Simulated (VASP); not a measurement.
# FeI3 (Pm-3m) in VASP: single point with LDA+U

Aim: the single point of FeI3 with LDA+U.

All numbers are computed with VASP 6.6.1; they aren't measurements. Logs are shortened: lines on timing, memory, paths and dates and some standing lists are left out, and cuts for length are marked.

**1. The cell of the first run**

The structure is cubic, space group Pm-3m (No. 221). The conventional cell has a = 5.728 Å, b = 5.728 Å, c = 5.728 Å, α = 90.00°, β = 90.00°, γ = 90.00°. Within 3.8 Å of Fe (site symmetry m-3m) lie 6 I at 2.86 Å. I (site symmetry 4/mmm) has 2 Fe at 2.86 Å within 3.8 Å.

**2. Single point, LDA+U, collinear spin, ferromagnetic start**

Input file INCAR:

```
SYSTEM = FeI3
PREC = Accurate ; ENCUT = 520
EDIFF = 1E-7 ; ISMEAR = 0
SIGMA = 0.05 ; LREAL = .FALSE.
LASPH = .TRUE. ; NELM = 150
ALGO = Normal ; ISIF = 2
LWAVE = .FALSE. ; LCHARG = .FALSE.
ISPIN = 2 ; MAGMOM = 5 0 0 0
LORBIT = 11 ; LMAXMIX = 4
LDAU = .TRUE. ; LDAUTYPE = 1
LDAUL = 2 -1 ; LDAUU = 2 0
LDAUJ = 0.7 0 ; LDAUPRINT = 1
NBANDS = 26
```

Input file KPOINTS:

```
regular mesh
0
G
  4 4 4
  0 0 0
```

Input file POSCAR:

```
FeI3
1.0
    5.7276832200      0.0000000000      0.0000000000
    0.0000000000      5.7276832200      0.0000000000
    0.0000000000      0.0000000000      5.7276832200
Fe I
1 3
Direct
    0.0000000000      0.0000000000      0.0000000000
    0.5000000000      0.0000000000      0.0000000000
    0.0000000000      0.0000000000      0.5000000000
    0.0000000000      0.5000000000      0.0000000000
```

Potentials or basis: VASP PAW LDA potentials, release 64 (Fe, I).

On the command line:

```
$ cat potpaw_LDA.64/Fe/POTCAR potpaw_LDA.64/I/POTCAR > POTCAR
$ mpirun -np 1 vasp_std > vasp.out
```

OUTCAR:

```text
SYSTEM = FeI3
   PREC = Accurate
   ENCUT = 520
   EDIFF = 1E-7
   ISMEAR = 0
   LREAL = .FALSE.
   LASPH = .TRUE.
   NELM = 150
   ISIF = 2
   ISPIN = 2
   LORBIT = 11

 ion  position               nearest neighbor table
   1  0.000  0.000  0.000-   2 2.86   3 2.86   4 2.86   3 2.86   4 2.86   2 2.86
   2  0.500  0.000  0.000-   1 2.86   1 2.86
   3  0.000  0.000  0.500-   1 2.86   1 2.86
   4  0.000  0.500  0.000-   1 2.86   1 2.86

  LATTYP: Found a simple cubic cell.
 ALAT       =     5.7276832200

  Lattice vectors:

 A1 = (   5.7276832200,   0.0000000000,   0.0000000000)
 A2 = (   0.0000000000,   5.7276832200,   0.0000000000)
 A3 = (   0.0000000000,   0.0000000000,   5.7276832200)

Analysis of symmetry for initial positions (statically):
=====================================================================
 Subroutine PRICEL returns:
 Original cell was already a primitive cell.

 Routine SETGRP: Setting up the symmetry group for a
 simple cubic supercell.

 Subroutine GETGRP returns: Found 48 space group operations
 (whereof 48 operations were pure point group operations)
 out of a pool of 48 trial point group operations.

The static configuration has the point symmetry O_h .

Analysis of symmetry for dynamics (positions and initial velocities):
=====================================================================
 Subroutine PRICEL returns:
 Original cell was already a primitive cell.

 Routine SETGRP: Setting up the symmetry group for a
 simple cubic supercell.

 Subroutine GETGRP returns: Found 48 space group operations
 (whereof 48 operations were pure point group operations)
 out of a pool of 48 trial point group operations.

The dynamic configuration has the point symmetry O_h .

Analysis of structural, dynamic, and magnetic symmetry:
=====================================================================
 Subroutine PRICEL returns:
 Original cell was already a primitive cell.

 Routine SETGRP: Setting up the symmetry group for a
 simple cubic supercell.

[... 163 lines left out ...]
  o =  0.9313  v =  0.0000  0.0000 -0.0209  0.0000 -0.9998  0.0000  0.0000  0.0000  0.0000  0.0000      0.0000  0.0000  0.0000  0.0000  0.0000  0.0000  0.0000  0.0000  0.0000  0.0000
  o =  0.9313  v =  0.0000 -0.0000 -0.9998 -0.0000  0.0209  0.0000  0.0000  0.0000  0.0000  0.0000      0.0000  0.0000  0.0000  0.0000  0.0000  0.0000  0.0000  0.0000  0.0000  0.0000
  o =  0.9464  v =  1.0000  0.0000  0.0000  0.0000  0.0000  0.0000  0.0000  0.0000  0.0000  0.0000      0.0000  0.0000  0.0000  0.0000  0.0000  0.0000  0.0000  0.0000  0.0000  0.0000
  o =  0.9464  v =  0.0000  0.8981 -0.0000  0.4398  0.0000  0.0000  0.0000  0.0000  0.0000  0.0000      0.0000  0.0000  0.0000  0.0000  0.0000  0.0000  0.0000  0.0000  0.0000  0.0000
  o =  0.9464  v =  0.0000  0.4398 -0.0000 -0.8981 -0.0000  0.0000  0.0000  0.0000  0.0000  0.0000      0.0000  0.0000  0.0000  0.0000  0.0000  0.0000  0.0000  0.0000  0.0000  0.0000

 number of electron      28.9999996 magnetization       4.2720701

 Free energy of the ion-electron system (eV)
  ---------------------------------------------------
  ext. energy  EPLUGINS =         0.00000000
  ---------------------------------------------------
  free energy    TOTEN  =       -13.08106148 eV

  energy without entropy =      -13.07855007  energy(sigma->0) =      -13.07980577

 E-fermi :   0.1176     XC(G=0):  -7.4056

 val. band max:        0.0912886901   @ k =   0.5000   0.2500   0.2500
 cond. band min:       0.2044922317   @ k =   0.2500   0.0000   0.0000
 fundamental gap:      0.1132035416
 Fermi energy:         0.1175893973

 spin component 1

 k-point     1 :       0.0000    0.0000    0.0000
  band No.  band energies     occupation
      1     -12.0650      1.00000
      2     -11.2317      1.00000
      3     -11.2317      1.00000
      4      -3.6985      1.00000
      5      -3.6985      1.00000
      6      -3.6985      1.00000
[... 279 lines left out ...]
     25       8.9540      0.00000
     26       9.0444      0.00000
 Fermi energy:         0.1175893973

 spin component 2

 k-point     1 :       0.0000    0.0000    0.0000
  band No.  band energies     occupation
      1     -11.9154      1.00000
      2     -11.0836      1.00000
      3     -11.0836      1.00000
      4      -2.8313      1.00000
      5      -2.8313      1.00000
      6      -2.8313      1.00000
[... 279 lines left out ...]
     25       9.1392      0.00000
     26       9.1406      0.00000

------------------------ aborting loop because EDIFF is reached ----------------------------------------

  FORCE on cell =-STRESS in cart. coord.  units (eV):
  Direction    XX          YY          ZZ          XY          YZ          ZX
  --------------------------------------------------------------------------------------
  -------------------------------------------------------------------------------------
  Total       -4.5919152     -4.5919152     -4.5919152      0.0000000      0.0000000      0.0000000
  in kB      -39.1532189    -39.1532189    -39.1532189      0.0000000      0.0000000      0.0000000
  external PRESSURE =     -39.1532189 kB  Pullay stress =       0.0000000 kB

 VOLUME and BASIS-vectors are now :
 -----------------------------------------------------------------------------
  energy-cutoff  :      520.00
  volume of cell :      187.90
      direct lattice vectors                 reciprocal lattice vectors
     5.727683220  0.000000000  0.000000000     0.174590661  0.000000000  0.000000000
     0.000000000  5.727683220  0.000000000     0.000000000  0.174590661  0.000000000
     0.000000000  0.000000000  5.727683220     0.000000000  0.000000000  0.174590661

 POSITION                                       TOTAL-FORCE (eV/Angst)
 -----------------------------------------------------------------------------------
      0.00000      0.00000      0.00000         0.000000      0.000000      0.000000
      2.86384      0.00000      0.00000         0.000000      0.000000      0.000000
      0.00000      0.00000      2.86384         0.000000      0.000000      0.000000
      0.00000      2.86384      0.00000         0.000000      0.000000      0.000000
 -----------------------------------------------------------------------------------
    total drift:                                0.000000     -0.000000      0.000000

  FREE ENERGIE OF THE ION-ELECTRON SYSTEM (eV)
  ---------------------------------------------------
  free  energy   TOTEN  =       -13.0810614761 eV

  energy  without entropy=      -13.0785500723  energy(sigma->0) =      -13.07980577

 total charge

# of ion       s       p       d       tot
------------------------------------------
    1        0.298   0.245   6.010   6.553
    2        1.522   2.703   0.014   4.239
    3        1.522   2.703   0.014   4.239
    4        1.522   2.703   0.014   4.239
--------------------------------------------------
tot          4.865   8.353   6.051  19.270

 magnetization (x)

# of ion       s       p       d       tot
------------------------------------------
    1        0.032   0.033   3.376   3.441
    2        0.006   0.142   0.001   0.149
    3        0.006   0.142   0.001   0.149
    4        0.006   0.142   0.001   0.149
--------------------------------------------------
tot          0.049   0.460   3.379   3.889
```

OSZICAR:

```text
N       E                     dE             d eps       ncg     rms          rms(c)
DAV:   1     0.186370441174E+03    0.18637E+03   -0.10550E+04  1040   0.912E+02
DAV:   2     0.396061285598E+01   -0.18241E+03   -0.16739E+03  1124   0.183E+02
[... 14 lines left out ...]
DAV:  17    -0.130810605663E+02   -0.85259E-05   -0.82828E-06  1112   0.150E-02    0.186E-02
DAV:  18    -0.130810600285E+02    0.53783E-06   -0.14760E-05  1326   0.400E-02    0.769E-03
DAV:  19    -0.130810607233E+02   -0.69488E-06   -0.13753E-06  1296   0.132E-02    0.324E-03
DAV:  20    -0.130810617544E+02   -0.10310E-05   -0.14980E-06  1278   0.126E-02    0.679E-03
DAV:  21    -0.130810614742E+02    0.28018E-06   -0.10411E-06  1178   0.119E-02    0.137E-03
DAV:  22    -0.130810614761E+02   -0.19161E-08   -0.11677E-07   850   0.298E-03
   1 F= -.13081061E+02 E0= -.13079806E+02  d E =-.251140E-02  mag=     4.2722
```

stdout:

```text
POSCAR found type information on POSCAR FeI
 POSCAR found :  2 types and       4 ions
 scaLAPACK will be used
 LDA part: xc-table for (Slater(with rela. corr.)+CA(PZ))
 , standard interpolation
 POSCAR, INCAR and KPOINTS ok, starting setup
 FFT: planning ... GRIDC
 FFT: planning ... GRID_SOFT
 FFT: planning ... GRID
 WAVECAR not read
 entering main loop
```

Wall time 2.8 min (1 thread of Intel Xeon 8481C, shared host); peak memory 0.31 GiB.

Results:

- Free energy: -13.0811 eV
- Pressure: -3.9 GPa
- Net moment: 4.27 μB per cell
- Site moments: Fe +3.44; I +0.15 μB
- Valence electrons inside the program's atomic spheres: Fe 6.55; I 4.24

Eigenvalues of the final occupation matrices:
```csv
site,spin,trace,eigenvalues
site 1 d,1,4.70,0.93 0.93 0.95 0.95 0.95
site 1 d,2,1.32,0.09 0.09 0.09 0.53 0.53
```

Caveat: the cell stands under tension; spin-orbit coupling is left out, which moves the levels of the heavy elements. The state reached can hang on the start; a lower one may exist.
